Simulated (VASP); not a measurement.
# CaSe (F-43m) in VASP: settings compared

CaSe is run at these levels: PBEsol, B3LYP, r2SCANh; tasks: single point.

All numbers are computed with VASP 6.6.1; they aren't measurements. Logs are shortened: lines on timing, memory, paths and dates and some standing lists are left out, and cuts for length are marked.

### Step 1. The cell of the first run

It takes space group F-43m (No. 216, cubic). Conventional cell: a = 6.600 Å, b = 6.600 Å, c = 6.600 Å, α = 90.00°, β = 90.00°, γ = 90.00°. Within 3.8 Å of Ca (site symmetry -43m) lie 4 Se at 2.86 Å. Se (site symmetry -43m) has 4 Ca at 2.86 Å within 3.8 Å.

### Step 2. Single point, PBEsol

INCAR

```
SYSTEM = CaSe
PREC     = Accurate       ! precision mode
ENCUT    = 500            ! plane-wave cutoff, eV
EDIFF    = 1E-6           ! SCF threshold, eV
ISMEAR   = 0              ! smearing method
SIGMA    = 0.01           ! smearing width, eV
LREAL    = .False.        ! projectors in reciprocal space
LASPH    = .True.         ! aspherical terms in the spheres
NELM     = 120            ! most SCF steps
ALGO     = Normal         ! electronic algorithm
ISIF     = 2              ! what is computed and relaxed
LWAVE    = .False.        ! write WAVECAR
LCHARG   = .False.        ! write CHGCAR
GGA      = PS             ! functional
NBANDS   = 15             ! bands
GGA_COMPAT= .False.
```

KPOINTS

```
regular mesh
0
Gamma
  3 3 3
  0 0 0
```

POSCAR

```
CaSe
1.0
    0.0000000000      3.3000000000      3.3000000000
    3.3000000000      0.0000000000      3.3000000000
    3.3000000000      3.3000000000      0.0000000000
Ca Se
1 1
Direct
    0.0000000000      0.0000000000      0.0000000000
    0.2500000000      0.2500000000      0.2500000000
```

Potentials or basis: VASP PAW PBE potentials, release 64 (Ca_sv, Se).

On the command line:

```
$ cat potpaw_PBE.64/Ca_sv/POTCAR potpaw_PBE.64/Se/POTCAR > POTCAR
$ mpirun -np 1 vasp_std > vasp.out
```

OUTCAR:

```text
SYSTEM = CaSe
   PREC = Accurate
   ENCUT = 500
   EDIFF = 1E-6
   ISMEAR = 0
   LREAL = .False.
   LASPH = .True.
   NELM = 120
   ISIF = 2
   GGA = PS

 ion  position               nearest neighbor table
   1  0.000  0.000  0.000-   2 2.86   2 2.86   2 2.86   2 2.86
   2  0.250  0.250  0.250-   1 2.86   1 2.86   1 2.86   1 2.86

  LATTYP: Found a face centered cubic cell.
 ALAT       =     6.6000000000

  Lattice vectors:

 A1 = (   0.0000000000,   3.3000000000,   3.3000000000)
 A2 = (   3.3000000000,   0.0000000000,   3.3000000000)
 A3 = (   3.3000000000,   3.3000000000,   0.0000000000)

Analysis of symmetry for initial positions (statically):
=====================================================================
 Subroutine PRICEL returns:
 Original cell was already a primitive cell.

 Routine SETGRP: Setting up the symmetry group for a
 face centered cubic supercell.

 Subroutine GETGRP returns: Found 24 space group operations
 (whereof 24 operations were pure point group operations)
 out of a pool of 48 trial point group operations.

The static configuration has the point symmetry T_d .

Analysis of symmetry for dynamics (positions and initial velocities):
=====================================================================
 Subroutine PRICEL returns:
 Original cell was already a primitive cell.

 Routine SETGRP: Setting up the symmetry group for a
 face centered cubic supercell.

 Subroutine GETGRP returns: Found 24 space group operations
 (whereof 24 operations were pure point group operations)
 out of a pool of 48 trial point group operations.

The dynamic configuration has the point symmetry T_d .

 Subroutine INISYM returns: Found 24 space group operations
 (whereof 24 operations are pure point group operations),
 and found     1 'primitive' translations

----------------------------------------------------------------------------------------

                                     Primitive cell

  volume of cell :      71.8740

  direct lattice vectors                    reciprocal lattice vectors
     0.000000000  3.300000000  3.300000000    -0.151515152  0.151515152  0.151515152
     3.300000000  0.000000000  3.300000000     0.151515152 -0.151515152  0.151515152
     3.300000000  3.300000000  0.000000000     0.151515152  0.151515152 -0.151515152

  length of vectors
     4.666904756  4.666904756  4.666904756     0.262431941  0.262431941  0.262431941

  position of ions in fractional coordinates (direct lattice)
[... 67 lines left out ...]
   TEBEG  =    0.0;   TEEND  =   0.0 temperature during run
   PSTRESS=    0.0 pullay stress
   NELECT =      16.0000    total number of electrons
   NUPDOWN=      -1.0000    fix difference up-down
   EMIN   =  10.00;   EMAX   =-10.00  energy-range for DOS
   EFERMI =   0.00;   METHOD = LEGACY
   ISMEAR =     0;   SIGMA  =   0.01  broadening in eV -4-tet -1-fermi 0-gaus
   EFERMI_NEDOS =   21; number of points for ismear=-14 and -15
   IALGO  =     38    algorithm
   IMIX   =      4    mixing-type and parameters
     AMIX     =   0.40;   BMIX     =  1.00
     AMIX_MAG =   1.60;   BMIX_MAG =  1.00
  volume/ion in A,a.u.               =      35.94       242.51
  Fermi-wavevector in a.u.,A,eV,Ry     =   0.992181  1.874950 13.393889  0.984423
  Thomas-Fermi vector in A             =   2.123975
   LORBIT       =      0    0 simple, 1 ext, 2 COOP (PROOUT), +10 PAW based schemes
   GGA     = PS    functional components
   LHFCALC =     F    Hartree Fock is set to
   AEXX    =    0.0000 exact exchange contribution
   IVDW    =     0    specifies the selected vdW correction
   LEPSILON=     F    determine dielectric tensor
   LRPA    =     F    only Hartree local field effects (RPA)
 non-spin polarized calculation
 Gauss-broadening in eV      SIGMA  =   0.01
  energy-cutoff  :      500.00
  volume of cell :       71.87
 maximum number of plane-waves:      1853
 NGX is ok and might be reduce to    36

 number of electron      16.0000001 magnetization

 Free energy of the ion-electron system (eV)
  ---------------------------------------------------
  ext. energy  EPLUGINS =         0.00000000
  ---------------------------------------------------
  free energy    TOTEN  =        -9.40173122 eV

  energy without entropy =       -9.40173122  energy(sigma->0) =       -9.40173122

 E-fermi :  -0.3429     XC(G=0):  -7.7240

 val. band max:       -0.4785787773   @ k =  -0.3333   0.3333   0.0000
 cond. band min:       2.5286440023   @ k =   0.0000   0.0000   0.0000
 fundamental gap:      3.0072227796
 Fermi energy:        -0.3428783217

 k-point     1 :       0.0000    0.0000    0.0000
  band No.  band energies     occupation
      1     -39.4081      2.00000
      2     -20.5001      2.00000
      3     -20.5001      2.00000
      4     -20.5001      2.00000
      5     -10.7876      2.00000
      6      -0.5593      2.00000
      7      -0.5593      2.00000
      8      -0.5593      2.00000
      9       2.5286      0.00000
     10       4.8425      0.00000
     11       4.8425      0.00000
     12       6.8270      0.00000
     13       6.8270      0.00000
     14       6.8270      0.00000
[... 41 lines left out ...]
      2     -20.5382      2.00000
      3     -20.5189      2.00000
      4     -20.5086      2.00000
      5     -10.4779      2.00000
      6      -1.2607      2.00000
      7      -1.1543      2.00000
      8      -0.4786      2.00000
      9       3.5020      0.00000
     10       4.6446      0.00000
     11       4.8210      0.00000
     12       6.0133      0.00000
     13       6.1504      0.00000
     14       7.2378      0.00000
     15       7.9336      0.00000

------------------------ aborting loop because EDIFF is reached ----------------------------------------

  FORCE on cell =-STRESS in cart. coord.  units (eV):
  Direction    XX          YY          ZZ          XY          YZ          ZX
  --------------------------------------------------------------------------------------
  -------------------------------------------------------------------------------------
  Total       -0.5835225     -0.5835225     -0.5835225      0.0000000     -0.0000000      0.0000000
  in kB      -13.0075760    -13.0075760    -13.0075760      0.0000000     -0.0000000      0.0000000
  external PRESSURE =     -13.0075760 kB  Pullay stress =       0.0000000 kB

 VOLUME and BASIS-vectors are now :
 -----------------------------------------------------------------------------
  energy-cutoff  :      500.00
  volume of cell :       71.87
      direct lattice vectors                 reciprocal lattice vectors
     0.000000000  3.300000000  3.300000000    -0.151515152  0.151515152  0.151515152
     3.300000000  0.000000000  3.300000000     0.151515152 -0.151515152  0.151515152
     3.300000000  3.300000000  0.000000000     0.151515152  0.151515152 -0.151515152

 POSITION                                       TOTAL-FORCE (eV/Angst)
 -----------------------------------------------------------------------------------
      0.00000      0.00000      0.00000        -0.000000     -0.000000     -0.000000
      1.65000      1.65000      1.65000         0.000000      0.000000      0.000000
 -----------------------------------------------------------------------------------
    total drift:                                0.000000      0.000000      0.000000

  FREE ENERGIE OF THE ION-ELECTRON SYSTEM (eV)
  ---------------------------------------------------
  free  energy   TOTEN  =        -9.4017312191 eV

  energy  without entropy=       -9.4017312191  energy(sigma->0) =       -9.40173122
```

OSZICAR:

```text
N       E                     dE             d eps       ncg     rms          rms(c)
DAV:   1     0.101134726180E+03    0.10113E+03   -0.66257E+03   120   0.887E+02
DAV:   2    -0.510378443790E+01   -0.10624E+03   -0.10144E+03   155   0.223E+02
DAV:   3    -0.955864111123E+01   -0.44549E+01   -0.44203E+01   176   0.448E+01
DAV:   4    -0.984322537483E+01   -0.28458E+00   -0.28422E+00   166   0.910E+00
DAV:   5    -0.984537253911E+01   -0.21472E-02   -0.21468E-02   169   0.104E+00    0.441E+00
DAV:   6    -0.944486812560E+01    0.40050E+00   -0.53158E-01   134   0.316E+00    0.249E+00
DAV:   7    -0.939417962502E+01    0.50689E-01   -0.19835E-01   148   0.233E+00    0.981E-01
DAV:   8    -0.940100443922E+01   -0.68248E-02   -0.24383E-02   155   0.122E+00    0.187E-01
DAV:   9    -0.940104753001E+01   -0.43091E-04   -0.20291E-03   141   0.382E-01    0.987E-02
DAV:  10    -0.940165848794E+01   -0.61096E-03   -0.51662E-04   134   0.131E-01    0.269E-02
DAV:  11    -0.940172937410E+01   -0.70886E-04   -0.12871E-04   134   0.658E-02    0.984E-03
DAV:  12    -0.940172982100E+01   -0.44690E-06   -0.11851E-05   127   0.165E-02    0.367E-03
DAV:  13    -0.940173128645E+01   -0.14654E-05   -0.21653E-06   133   0.797E-03    0.276E-03
DAV:  14    -0.940173121912E+01    0.67326E-07   -0.88689E-08   116   0.156E-03
   1 F= -.94017312E+01 E0= -.94017312E+01  d E =-.266435E-82
```

Run time: 8 s. Hardware: 1 thread of Intel Xeon Platinum 8259CL at 2.50GHz (Skylake/Cascade Lake), shared host; peak memory 0.19 GiB.

Results:

| Property | Result |
| --- | --- |
| Free energy | -9.4017 eV |
| Pressure | -1.3 GPa |
| Band gap on the k mesh | 3.01 eV (least direct gap 3.09 eV) |

Caveat: the k points lie up to 0.55 Å⁻¹ apart; the PAW data sets were made with another functional, which shifts forces and pressure a little; an odd mesh through Γ misses points on the zone boundary, where band edges can lie.

### Step 3. Single point, B3LYP

POSCAR is that of step 2.

INCAR.step1

```
ALGO     = Normal         # electronic algorithm
EDIFF    = 1E-5           # SCF threshold, eV
ENCUT    = 400            # plane-wave cutoff, eV
GGA      = PE             # functional
GGA_COMPAT= False        
ISIF     = 2              # what is computed and relaxed
ISMEAR   = 0              # smearing method
LASPH    = True           # aspherical terms in the spheres
LCHARG   = False          # write CHGCAR
LREAL    = False          # projectors in reciprocal space
LWAVE    = True           # write WAVECAR
NBANDS   = 15             # bands
NELM     = 120            # most SCF steps
PREC     = Accurate       # precision mode
SIGMA    = 0.01           # smearing width, eV
```

INCAR.step2

```
AEXX     = 0.2            # exact-exchange fraction
AGGAC    = 0.81         
AGGAX    = 0.72         
ALDAC    = 0.19         
ALGO     = Normal         # electronic algorithm
EDIFF    = 1E-6           # SCF threshold, eV
ENCUT    = 400            # plane-wave cutoff, eV
GGA      = B3             # functional
GGA_COMPAT= False        
ISIF     = 2              # what is computed and relaxed
ISMEAR   = 0              # smearing method
ISTART   = 1            
LASPH    = True           # aspherical terms in the spheres
LCHARG   = False          # write CHGCAR
LHFCALC  = True           # exact exchange
LREAL    = False          # projectors in reciprocal space
LWAVE    = False          # write WAVECAR
NBANDS   = 15             # bands
NELM     = 120            # most SCF steps
PREC     = Accurate       # precision mode
PRECFOCK = Normal       
SIGMA    = 0.01           # smearing width, eV
```

KPOINTS

```
k-points
0
Gamma
  3 3 3
```

Potentials or basis: VASP PAW PBE potentials, release 64 (Ca_sv, Se).

On the command line:

```
$ cat potpaw_PBE.64/Ca_sv/POTCAR potpaw_PBE.64/Se/POTCAR > POTCAR
$ cp INCAR.step1 INCAR
$ mpirun -np 1 vasp_std > vasp.out
$ cp INCAR.step2 INCAR
$ mpirun -np 1 vasp_std > vasp.out
```

OUTCAR:

```text
AEXX = 0.2
   EDIFF = 1E-6
   ENCUT = 400
   GGA = B3
   ISIF = 2
   ISMEAR = 0
   ISTART = 1
   LASPH = True
   LHFCALC = True
   LREAL = False
   NELM = 120
   PREC = Accurate
   PRECFOCK = Normal

 ion  position               nearest neighbor table
   1  0.000  0.000  0.000-   2 2.86   2 2.86   2 2.86   2 2.86
   2  0.250  0.250  0.250-   1 2.86   1 2.86   1 2.86   1 2.86

  LATTYP: Found a face centered cubic cell.
 ALAT       =     6.6000000000

  Lattice vectors:

 A1 = (   0.0000000000,   3.3000000000,   3.3000000000)
 A2 = (   3.3000000000,   0.0000000000,   3.3000000000)
 A3 = (   3.3000000000,   3.3000000000,   0.0000000000)

Analysis of symmetry for initial positions (statically):
=====================================================================
 Subroutine PRICEL returns:
 Original cell was already a primitive cell.

 Routine SETGRP: Setting up the symmetry group for a
 face centered cubic supercell.

 Subroutine GETGRP returns: Found 24 space group operations
 (whereof 24 operations were pure point group operations)
 out of a pool of 48 trial point group operations.

The static configuration has the point symmetry T_d .

Analysis of symmetry for dynamics (positions and initial velocities):
=====================================================================
 Subroutine PRICEL returns:
 Original cell was already a primitive cell.

 Routine SETGRP: Setting up the symmetry group for a
 face centered cubic supercell.

 Subroutine GETGRP returns: Found 24 space group operations
 (whereof 24 operations were pure point group operations)
 out of a pool of 48 trial point group operations.

The dynamic configuration has the point symmetry T_d .

 Subroutine INISYM returns: Found 24 space group operations
 (whereof 24 operations are pure point group operations),
 and found     1 'primitive' translations

[... 109 lines left out ...]
   IVDW    =     0    specifies the selected vdW correction
   LEPSILON=     F    determine dielectric tensor
   LRPA    =     F    only Hartree local field effects (RPA)
 non-spin polarized calculation
 Gauss-broadening in eV      SIGMA  =   0.01
  energy-cutoff  :      400.00
  volume of cell :       71.87
 maximum number of plane-waves:      1308
 NGX is ok and might be reduce to    30

 number of electron      16.0000001 magnetization

 Free energy of the ion-electron system (eV)
  ---------------------------------------------------
  ext. energy  EPLUGINS =         0.00000000
  ---------------------------------------------------
  free energy    TOTEN  =        -9.75839725 eV

  energy without entropy =       -9.75839725  energy(sigma->0) =       -9.75839725

 E-fermi :  -0.9838     XC(G=0):  -6.0575

 val. band max:       -1.0483814212   @ k =  -0.3333   0.3333   0.0000
 cond. band min:       3.4945058896   @ k =   0.0000   0.0000   0.0000
 fundamental gap:      4.5428873108
 Fermi energy:        -0.9838024721

 k-point     1 :       0.0000    0.0000    0.0000
  band No.  band energies     occupation
      1     -42.6058      2.00000
      2     -22.5318      2.00000
      3     -22.5318      2.00000
      4     -22.5318      2.00000
      5     -12.1676      2.00000
      6      -1.1169      2.00000
      7      -1.1169      2.00000
      8      -1.1169      2.00000
      9       3.4945      0.00000
     10       5.9818      0.00000
     11       5.9818      0.00000
     12       8.0327      0.00000
     13       8.0327      0.00000
     14       8.0327      0.00000
[... 41 lines left out ...]
      2     -22.5750      2.00000
      3     -22.5538      2.00000
      4     -22.5426      2.00000
      5     -11.8290      2.00000
      6      -1.8583      2.00000
      7      -1.7433      2.00000
      8      -1.0484      2.00000
      9       4.5122      0.00000
     10       5.7158      0.00000
     11       5.9439      0.00000
     12       7.2504      0.00000
     13       7.3741      0.00000
     14       8.3596      0.00000
     15       9.0973      0.00000

------------------------ aborting loop because EDIFF is reached ----------------------------------------

  FORCE on cell =-STRESS in cart. coord.  units (eV):
  Direction    XX          YY          ZZ          XY          YZ          ZX
  --------------------------------------------------------------------------------------
  -------------------------------------------------------------------------------------
  Total        0.2129212      0.2129212      0.2129212      0.0000000      0.0000000      0.0000000
  in kB        4.7463269      4.7463269      4.7463269      0.0000000      0.0000000      0.0000000
  external PRESSURE =       4.7463269 kB  Pullay stress =       0.0000000 kB

 VOLUME and BASIS-vectors are now :
 -----------------------------------------------------------------------------
  energy-cutoff  :      400.00
  volume of cell :       71.87
      direct lattice vectors                 reciprocal lattice vectors
     0.000000000  3.300000000  3.300000000    -0.151515152  0.151515152  0.151515152
     3.300000000  0.000000000  3.300000000     0.151515152 -0.151515152  0.151515152
     3.300000000  3.300000000  0.000000000     0.151515152  0.151515152 -0.151515152

 POSITION                                       TOTAL-FORCE (eV/Angst)
 -----------------------------------------------------------------------------------
      0.00000      0.00000      0.00000         0.000000      0.000000      0.000000
      1.65000      1.65000      1.65000        -0.000000     -0.000000     -0.000000
 -----------------------------------------------------------------------------------
    total drift:                                0.000003     -0.000003      0.000002

  FREE ENERGIE OF THE ION-ELECTRON SYSTEM (eV)
  ---------------------------------------------------
  free  energy   TOTEN  =        -9.7583972512 eV

  energy  without entropy=       -9.7583972512  energy(sigma->0) =       -9.75839725
```

OSZICAR.step1:

```text
N       E                     dE             d eps       ncg     rms          rms(c)
DAV:   1     0.954201378946E+02    0.95420E+02   -0.60810E+03   120   0.771E+02
DAV:   2    -0.499992493998E+01   -0.10042E+03   -0.94741E+02   141   0.209E+02
DAV:   3    -0.909699528906E+01   -0.40971E+01   -0.40442E+01   169   0.414E+01
DAV:   4    -0.939193550457E+01   -0.29494E+00   -0.29467E+00   159   0.864E+00
DAV:   5    -0.939406836097E+01   -0.21329E-02   -0.21328E-02   169   0.909E-01    0.441E+00
DAV:   6    -0.898466209951E+01    0.40941E+00   -0.55580E-01   127   0.315E+00    0.254E+00
DAV:   7    -0.894220216487E+01    0.42460E-01   -0.22414E-01   148   0.241E+00    0.105E+00
DAV:   8    -0.895556551416E+01   -0.13363E-01   -0.28059E-02   141   0.127E+00    0.208E-01
DAV:   9    -0.895582329530E+01   -0.25778E-03   -0.22346E-03   148   0.406E-01    0.107E-01
DAV:  10    -0.895678607557E+01   -0.96278E-03   -0.78883E-04   127   0.153E-01    0.340E-02
DAV:  11    -0.895695406660E+01   -0.16799E-03   -0.26410E-04   134   0.871E-02    0.123E-02
DAV:  12    -0.895695564970E+01   -0.15831E-05   -0.17316E-05   126   0.202E-02
   1 F= -.89569556E+01 E0= -.89569556E+01  d E =-.657519-108
```

Wall time 62 s (1 thread of Intel Xeon Platinum 8259CL at 2.50GHz (Skylake/Cascade Lake), shared host); peak memory 0.16 GiB.

Results:

```yaml
Free_energy: -9.7584 eV
Pressure: 0.5 GPa
Band_gap_on_the_k_mesh: 4.54 eV (least direct gap 4.61 eV)
```

Levels at points of the mesh, in eV from the valence-band top:
| k point | band 4 | band 5 | band 6 | band 7 | band 8 | band 9 | band 10 | band 11 | band 12 | band 13 |
| --- | --- | --- | --- | --- | --- | --- | --- | --- | --- | --- |
| (0.00, 0.00, 0.00) | -21.48 | -11.12 | -0.07 | -0.07 | -0.07 | 4.54 | 7.03 | 7.03 | 9.08 | 9.08 |

Caveat: the k points lie up to 0.55 Å⁻¹ apart; the PAW data sets were made with another functional, which shifts forces and pressure a little; an odd mesh through Γ misses points on the zone boundary, where band edges can lie.

[end of part 1 of 2]
